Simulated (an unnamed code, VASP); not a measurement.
# One calculation of SrO, two programs

```xyz
2
Lattice="0.0000 2.4927 2.6297 2.4927 0.0000 2.6297 2.4927 2.4927 0.0000" Properties=species:S:1:pos:R:3 pbc="T T T"
Sr    0.0000    0.0000    0.0000
O     2.4927    2.4927    2.6297
```

Change from the starting cell: epitaxial_xy strain -3.4%.

Alike in both runs: task single point; functional PBE; k mesh 8 × 8 × 8; occupations fermi-dirac, width 0.02 eV; no spin polarisation.

|  | VASP | unnamed code |
| --- | --- | --- |
| version | VASP 6.6.1 | unnamed code |
| potentials or method | VASP PAW PBE potentials, release 64 (Sr_sv, O) | plane waves, PAW |
| plane-wave cutoff (eV) | 520 | 420 |
| valence electrons in the cell | 16 | 16 |

The unnamed code gave:

```
gap on the k mesh at the Fermi level (eV)                     : 3.17
pressure (GPa)                                                : 7.6
traceless stress, the component that is largest in VASP (GPa) : -5.56
```

Problem. What did VASP give for the same quantities?

Solution. gap on the k mesh at the Fermi level (eV): 3.12; pressure (GPa): 8.3; traceless stress, the component that is largest in VASP (GPa): -5.85.
